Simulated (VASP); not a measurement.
# CaB15N15 (a cell with a defect) in VASP: a series of runs

Runs on CaB15N15 (a cell with a defect). Level: PBE. Tasks: electric field gradients.

Program: VASP 6.6.1. These are calculated values, not measurements. Logs are shortened: lines on timing, memory, paths and dates and some standing lists are left out, and cuts for length are marked.

## (1) The cell of the first run

The cell holds a defect, 31 atoms: a = 6.277 Å, b = 6.277 Å, c = 6.277 Å, α = 109.47°, β = 109.47°, γ = 109.47°.

## (2) Electric field gradients, PBE, collinear spin

INCAR reads:

```
  PREC = Accurate
  ENCUT = 520
  EDIFF = 1E-8
  ISMEAR = -1
  SIGMA = 0.01
  LREAL = False
  LASPH = True
  NELM = 200
  ALGO = Normal
  ISIF = 2
  LWAVE = False
  LCHARG = False
  ISPIN = 2
  MAGMOM = 0.09 0.01 0.01 0.09 0.01 0.01 0 0.01 0.01 0 0 0.09 0 0 0 0.02 0.01 0.01 0.01 0.01 0 0 0.01 0.01 0 0.01 0 0.01 0.01 0 0
  LORBIT = 11
  NUPDOWN = 1.0
  GGA = PE
  LEFG = True
  NELECT = 131.0
  NBANDS = 90
  GGA_COMPAT = False
```

KPOINTS reads:

```
Automatic mesh
0
Gamma
  1 1 1
  0.25 0.25 0.25
```

POSCAR reads:

```
CaB15N15
1.0
   -3.6241103844      3.6241103844     -3.6241103844
    3.6241103844      3.6241103844      3.6241103844
    3.6241103844     -3.6241103844     -3.6241103844
B Ca N
15 1 15
Direct
    0.0000000000      0.0000000000      0.0000000000
    0.0000000000      0.2500000000      0.7500000000
    0.0000000000      0.5000000000      0.5000000000
    0.0000000000      0.7500000000      0.2500000000
    0.2500000000      0.0000000000      0.7500000000
    0.2500000000      0.5000000000      0.2500000000
    0.2500000000      0.7500000000      0.0000000000
    0.5000000000      0.0000000000      0.5000000000
    0.5000000000      0.2500000000      0.2500000000
    0.5000000000      0.5000000000      0.0000000000
    0.5000000000      0.7500000000      0.7500000000
    0.7500000000      0.0000000000      0.2500000000
    0.7500000000      0.2500000000      0.0000000000
    0.7500000000      0.5000000000      0.7500000000
    0.7500000000      0.7500000000      0.5000000000
    0.2500000000      0.2500000000      0.5000000000
    0.0000000000      0.2500000000      0.0000000000
    0.0000000000      0.5000000000      0.7500000000
    0.0000000000      0.7500000000      0.5000000000
    0.2500000000      0.0000000000      0.0000000000
    0.2500000000      0.2500000000      0.7500000000
    0.2500000000      0.5000000000      0.5000000000
    0.2500000000      0.7500000000      0.2500000000
    0.5000000000      0.0000000000      0.7500000000
    0.5000000000      0.2500000000      0.5000000000
    0.5000000000      0.5000000000      0.2500000000
    0.5000000000      0.7500000000      0.0000000000
    0.7500000000      0.0000000000      0.5000000000
    0.7500000000      0.2500000000      0.2500000000
    0.7500000000      0.5000000000      0.0000000000
    0.7500000000      0.7500000000      0.7500000000
```

Potentials or basis: VASP PAW PBE potentials, release 64 (B, Ca_sv, N).

Command:

```sh
cat potpaw_PBE.64/B/POTCAR potpaw_PBE.64/Ca_sv/POTCAR potpaw_PBE.64/N/POTCAR > POTCAR
mpirun -np 1 vasp_std > vasp.out
```

OUTCAR:

```text
PREC = Accurate
   ENCUT = 520
   EDIFF = 1E-8
   ISMEAR = -1
   LREAL = False
   LASPH = True
   NELM = 200
   ISIF = 2
   ISPIN = 2
   LORBIT = 11
   NUPDOWN = 1.0
   GGA = PE
   NELECT = 131.0

 ion  position               nearest neighbor table
   1  0.000  0.000  0.000-  17 1.57  20 1.57  31 1.57  16 2.56
   2  0.000  0.250  0.750-  17 1.57  18 1.57  21 1.57  28 1.57  16 2.56
   3  0.000  0.500  0.500-  18 1.57  19 1.57  22 1.57  29 1.57  16 2.56
   4  0.000  0.750  0.250-  19 1.57  23 1.57  30 1.57  16 2.56
   5  0.250  0.000  0.750-  19 1.57  20 1.57  21 1.57  24 1.57  16 2.56
   6  0.250  0.500  0.250-  17 1.57  22 1.57  23 1.57  26 1.57  16 2.56
   7  0.250  0.750  0.000-  18 1.57  20 1.57  23 1.57  27 1.57
   8  0.500  0.000  0.500-  23 1.57  24 1.57  25 1.57  28 1.57  16 2.56
   9  0.500  0.250  0.250-  20 1.57  25 1.57  26 1.57  29 1.57  16 2.56
  10  0.500  0.500  0.000-  21 1.57  26 1.57  27 1.57  30 1.57  16 2.56
  11  0.500  0.750  0.750-  22 1.57  24 1.57  27 1.57  31 1.57  16 2.56
  12  0.750  0.000  0.250-  27 1.57  28 1.57  29 1.57  16 2.56
  13  0.750  0.250  0.000-  17 1.57  24 1.57  29 1.57  30 1.57
  14  0.750  0.500  0.750-  18 1.57  25 1.57  30 1.57  31 1.57  16 2.56
  15  0.750  0.750  0.500-  19 1.57  26 1.57  28 1.57  31 1.57
  16  0.250  0.250  0.500-  21 1.57  22 1.57  25 1.57   6 2.56   8 2.56   9 2.56  10 2.56   2 2.56
                             3 2.56   5 2.56   1 2.56  11 2.56  14 2.56   4 2.56  12 2.56
  17  0.000  0.250  0.000-   1 1.57   2 1.57   6 1.57  13 1.57
  18  0.000  0.500  0.750-   2 1.57   3 1.57   7 1.57  14 1.57
  19  0.000  0.750  0.500-   3 1.57   4 1.57   5 1.57  15 1.57
  20  0.250  0.000  0.000-   1 1.57   5 1.57   7 1.57   9 1.57
  21  0.250  0.250  0.750-   2 1.57   5 1.57  10 1.57  16 1.57
  22  0.250  0.500  0.500-   3 1.57   6 1.57  11 1.57  16 1.57
  23  0.250  0.750  0.250-   4 1.57   6 1.57   7 1.57   8 1.57
  24  0.500  0.000  0.750-   5 1.57   8 1.57  11 1.57  13 1.57
  25  0.500  0.250  0.500-   8 1.57   9 1.57  14 1.57  16 1.57
  26  0.500  0.500  0.250-   6 1.57   9 1.57  10 1.57  15 1.57
  27  0.500  0.750  0.000-   7 1.57  10 1.57  11 1.57  12 1.57
  28  0.750  0.000  0.500-   2 1.57   8 1.57  12 1.57  15 1.57
  29  0.750  0.250  0.250-   3 1.57   9 1.57  12 1.57  13 1.57
  30  0.750  0.500  0.000-   4 1.57  10 1.57  13 1.57  14 1.57
  31  0.750  0.750  0.750-   1 1.57  11 1.57  14 1.57  15 1.57

  LATTYP: Found a body centered cubic cell.
 ALAT       =     7.2482207688

  Lattice vectors:

 A1 = (  -3.6241103844,   3.6241103844,  -3.6241103844)
 A2 = (   3.6241103844,   3.6241103844,   3.6241103844)
 A3 = (   3.6241103844,  -3.6241103844,  -3.6241103844)

Analysis of symmetry for initial positions (statically):
=====================================================================
 Subroutine PRICEL returns:
 Original cell was already a primitive cell.

 Routine SETGRP: Setting up the symmetry group for a
 body centered cubic supercell.

 Subroutine GETGRP returns: Found  6 space group operations
 (whereof  2 operations were pure point group operations)
 out of a pool of 48 trial point group operations.

The static configuration has the point symmetry C_1h.
 The point group associated with its full space group is C_3v.

Analysis of symmetry for dynamics (positions and initial velocities):
=====================================================================
 Subroutine PRICEL returns:
 Original cell was already a primitive cell.

 Routine SETGRP: Setting up the symmetry group for a
 body centered cubic supercell.

 Subroutine GETGRP returns: Found  6 space group operations
 (whereof  2 operations were pure point group operations)
 out of a pool of 48 trial point group operations.

The dynamic configuration has the point symmetry C_1h.
 The point group associated with its full space group is C_3v.

Analysis of structural, dynamic, and magnetic symmetry:
=====================================================================
 Subroutine PRICEL returns:
 Original cell was already a primitive cell.

 Routine SETGRP: Setting up the symmetry group for a
 body centered cubic supercell.

 Subroutine GETGRP returns: Found  6 space group operations
 (whereof  2 operations were pure point group operations)
 out of a pool of 48 trial point group operations.

The overall configuration has the point symmetry C_1h.
 The point group associated with its full space group is C_3v.

[... 165 lines left out ...]
  volume of cell :      190.40
 maximum number of plane-waves:      5072
 NGX is ok and might be reduce to    48

 number of electron     131.0000035 magnetization       1.0000001

 Free energy of the ion-electron system (eV)
  ---------------------------------------------------
  ext. energy  EPLUGINS =         0.00000000
  ---------------------------------------------------
  free energy    TOTEN  =      -229.49941558 eV

  energy without entropy =     -229.48555264  energy(sigma->0) =     -229.49248411

 E-fermi :   8.6023     XC(G=0): -12.8274

 val. band max:       11.5053834152   @ k =   0.2500   0.2500   0.2500
 cond. band min:      11.5053835543   @ k =   0.2500   0.2500   0.2500
 fundamental gap:      0.0000001391
 Fermi energy:        11.5053834847

 spin component 1

 k-point     1 :       0.2500    0.2500    0.2500
  band No.  band energies     occupation
      1     -28.2567      1.00000
      2     -13.3326      1.00000
      3     -13.3325      1.00000
      4     -11.6663      1.00000
      5     -11.2414      1.00000
      6     -11.2414      1.00000
[... 69 lines left out ...]
     76      14.8197      0.00000
     77      15.3062      0.00000
 Fermi energy:         8.6022613240

 spin component 2

 k-point     1 :       0.2500    0.2500    0.2500
  band No.  band energies     occupation
      1     -28.2180      1.00000
      2     -13.3049      1.00000
      3     -13.3049      1.00000
      4     -11.6443      1.00000
      5     -11.2158      1.00000
      6     -11.2158      1.00000
[... 69 lines left out ...]
     76      14.9136      0.00000
     77      15.4405      0.00000
 [bands above 77 left out]

------------------------ aborting loop because EDIFF is reached ----------------------------------------

  FORCE on cell =-STRESS in cart. coord.  units (eV):
  Direction    XX          YY          ZZ          XY          YZ          ZX
  --------------------------------------------------------------------------------------
  -------------------------------------------------------------------------------------
  Total       53.9978488     53.9978488     53.9978488    -12.1329144     12.1329144     12.1329144
  in kB      454.3837570    454.3837570    454.3837570   -102.0966457    102.0966457    102.0966457
  external PRESSURE =     454.3837570 kB  Pullay stress =       0.0000000 kB

 VOLUME and BASIS-vectors are now :
 -----------------------------------------------------------------------------
  energy-cutoff  :      520.00
  volume of cell :      190.40
      direct lattice vectors                 reciprocal lattice vectors
    -3.624110384  3.624110384 -3.624110384     0.000000000  0.137964893 -0.137964893
     3.624110384  3.624110384  3.624110384     0.137964893  0.137964893  0.000000000
     3.624110384 -3.624110384 -3.624110384     0.137964893  0.000000000 -0.137964893

 POSITION                                       TOTAL-FORCE (eV/Angst)
 -----------------------------------------------------------------------------------
      0.00000      0.00000      0.00000        -0.444921     -0.213335      0.444921
      3.62411     -1.81206     -1.81206        -0.351434      0.181605     -0.594067
      3.62411      0.00000      0.00000        -0.351434      0.594067     -0.181605
      3.62411      1.81206      1.81206        -0.444921     -0.444921      0.213335
      1.81206     -1.81206     -3.62411         0.594067      0.181605      0.351434
      1.81206      1.81206      0.00000         0.594067     -0.351434     -0.181605
[... 23 lines left out ...]
     -0.90603      4.53014     -0.90603         0.035694      0.035694     -0.038354
      2.71808      2.71808     -2.71808         0.035694      0.038354     -0.035694
 -----------------------------------------------------------------------------------
    total drift:                               -0.000003     -0.000003      0.000003

  FREE ENERGIE OF THE ION-ELECTRON SYSTEM (eV)
  ---------------------------------------------------
  free  energy   TOTEN  =      -229.4994155800 eV

  energy  without entropy=     -229.4855526364  energy(sigma->0) =     -229.49248411

 Electric field gradients (V/A^2)
---------------------------------------------------------------------
 ion       V_xx      V_yy      V_zz      V_xy      V_xz      V_yz
---------------------------------------------------------------------
   1      -0.683     1.366    -0.683     2.057     3.093    -2.057
   2       0.007     1.082    -1.089    -0.135     0.048     0.848
   3       0.007    -1.089     1.082    -0.048     0.135     0.848
   4      -0.683    -0.683     1.366    -3.093    -2.057    -2.057
   5      -1.089     1.082     0.007    -0.848     0.048     0.135
   6      -1.089     0.007     1.082    -0.048     0.848     0.135
[... 23 lines left out ...]
  30       0.569     0.569    -1.138     0.837     1.414     1.414
  31       0.569    -1.138     0.569    -1.414    -0.837     1.414
---------------------------------------------------------------------

 Electric field gradients after diagonalization (V/A^2)
 (convention: |V_zz| > |V_xx| > |V_yy|)
----------------------------------------------------------------------
 ion       V_xx      V_yy      V_zz     asymmetry (V_yy - V_xx)/ V_zz
----------------------------------------------------------------------
   1       2.677     2.410    -5.087       0.053
   2       1.383     0.004    -1.387       0.995
   3       1.383     0.004    -1.387       0.995
   4       2.677     2.410    -5.087       0.053
   5       1.383     0.004    -1.387       0.995
   6       1.383     0.004    -1.387       0.995
[... 23 lines left out ...]
  30      -2.236    -0.267     2.503       0.786
  31      -2.236    -0.267     2.503       0.786
----------------------------------------------------------------------

           NMR quadrupolar parameters

 Cq : quadrupolar parameter    Cq=e*Q*V_zz/h
 eta: asymmetry parameters     (V_yy - V_xx)/ V_zz
 Q  : nuclear electric quadrupole moment in mb (millibarn)
----------------------------------------------------------------------
 ion       Cq(MHz)       eta       Q (mb)
----------------------------------------------------------------------
   1      -0.012       0.053       1.000
   2      -0.003       0.995       1.000
   3      -0.003       0.995       1.000
   4      -0.012       0.053       1.000
   5      -0.003       0.995       1.000
   6      -0.003       0.995       1.000
[... 23 lines left out ...]
  30       0.006       0.786       1.000
  31       0.006       0.786       1.000
----------------------------------------------------------------------

 total charge

# of ion       s       p       d       tot
------------------------------------------
    1        0.662   1.283   0.000   1.945
    2        0.674   1.362   0.000   2.036
    3        0.674   1.362   0.000   2.036
    4        0.662   1.283   0.000   1.945
    5        0.674   1.362   0.000   2.036
    6        0.674   1.362   0.000   2.036
[... 23 lines left out ...]
   30        1.212   2.763   0.000   3.975
   31        1.212   2.763   0.000   3.975
--------------------------------------------------
tot         30.785  67.971   2.138 100.894

 magnetization (x)

# of ion       s       p       d       tot
------------------------------------------
    1        0.030   0.115   0.000   0.144
    2        0.001   0.007   0.000   0.008
    3        0.001   0.007   0.000   0.008
    4        0.030   0.115   0.000   0.144
    5        0.001   0.007   0.000   0.008
    6        0.001   0.007   0.000   0.008
[... 23 lines left out ...]
   30       -0.001  -0.002   0.000  -0.002
   31       -0.001  -0.002   0.000  -0.002
--------------------------------------------------
tot          0.118   0.468   0.024   0.610
```

Wall time 2.1 min (1 thread of Intel Xeon 8481C, shared host); peak memory 0.4 GiB.

Results:

| Quantity | Value |
| --- | --- |
| Free energy | -229.4994 eV |
| Largest force | 25.348 eV/Å |
| Net moment | 1.00 μB per cell |
| Site moments | B +0.14, +0.01, +0.00 (each value once); Ca +0.04; N +0.01, +0.00, -0.00 (each value once) μB |
| Largest electric field gradient by atom | B -5.1, -1.4, -1.7, -1.3 (each value once); Ca +52.9; N +5.7, +2.9, -55.0, +2.5 (each value once) V/Å² |
| Valence electrons inside the program's atomic spheres | B 1.95, 2.04 (each value once); Ca 10.58; N 3.97, 3.98, 4.11 (each value once) |

Forces on the atoms (eV/Å):
```
B    -0.445  -0.213   0.445
B    -0.351   0.182  -0.594
B    -0.351   0.594  -0.182
B    -0.445  -0.445   0.213
B     0.594   0.182   0.351
B     0.594  -0.351  -0.182
B     0.216   0.088  -0.088
B     0.182   0.594   0.351
B     0.182  -0.351  -0.594
B    -0.027  -0.554   0.027
B    -0.027  -0.027   0.554
B    -0.213  -0.445   0.445
B     0.088   0.088  -0.216
B    -0.554  -0.027   0.027
B     0.088   0.216  -0.088
Ca  -14.635 -14.635  14.635
N     0.393  -0.264   0.137
N     0.301   0.121  -0.121
N     0.393  -0.137   0.264
N    -0.137  -0.264  -0.393
N    13.988 -13.506 -13.988
N    13.988  13.988  13.506
N    -0.137   0.393   0.264
N     0.121   0.121  -0.301
N   -13.506  13.988 -13.988
N     0.121   0.301  -0.121
N     0.038   0.036  -0.036
N    -0.264  -0.137  -0.393
N    -0.264   0.393   0.137
N     0.036   0.036  -0.038
N     0.036   0.038  -0.036
```

Electric field gradients, principal values (V/Å²):
| atom | least | middle | greatest (by size) |
| --- | --- | --- | --- |
| 1 B | 2.410 | 2.677 | -5.087 |
| 2 B | 0.004 | 1.383 | -1.387 |
| 3 B | 0.004 | 1.383 | -1.387 |
| 4 B | 2.410 | 2.677 | -5.087 |
| 5 B | 0.004 | 1.383 | -1.387 |
| 6 B | 0.004 | 1.383 | -1.387 |
| 7 B | 0.593 | 1.119 | -1.712 |
| 8 B | 0.004 | 1.383 | -1.387 |
| 9 B | 0.004 | 1.383 | -1.387 |
| 10 B | 0.595 | 0.699 | -1.294 |
| 11 B | 0.595 | 0.699 | -1.294 |
| 12 B | 2.410 | 2.677 | -5.087 |
| 13 B | 0.593 | 1.119 | -1.712 |
| 14 B | 0.595 | 0.699 | -1.294 |
| 15 B | 0.593 | 1.119 | -1.712 |
| 16 Ca | -26.438 | -26.438 | 52.876 |
| 17 N | -1.924 | -3.800 | 5.724 |
| 18 N | -1.228 | -1.632 | 2.860 |
| 19 N | -1.924 | -3.800 | 5.724 |
| 20 N | -1.924 | -3.800 | 5.724 |
| 21 N | 26.897 | 28.052 | -54.950 |
| 22 N | 26.897 | 28.052 | -54.950 |
| 23 N | -1.924 | -3.800 | 5.724 |
| 24 N | -1.228 | -1.632 | 2.860 |
| 25 N | 26.897 | 28.052 | -54.950 |
| 26 N | -1.228 | -1.632 | 2.860 |
| 27 N | -0.267 | -2.236 | 2.503 |
| 28 N | -1.924 | -3.800 | 5.724 |
| 29 N | -1.924 | -3.800 | 5.724 |
| 30 N | -0.267 | -2.236 | 2.503 |
| 31 N | -0.267 | -2.236 | 2.503 |

Caveat: the k points lie up to 1.23 Å⁻¹ apart, too coarse for converged energies, forces and pressures; the cell carries a net charge on a neutralising background, which shifts energy and pressure; the cell is charged against a uniform background, so pressure and absolute levels hang on convention; without QUAD_EFG the Cq values of the log hold for a quadrupole moment of 1 mb, not for the nuclei; the total moment is fixed, so each spin has its own Fermi level and the state may be an excited one.

(Continued in part 2 of 2.)
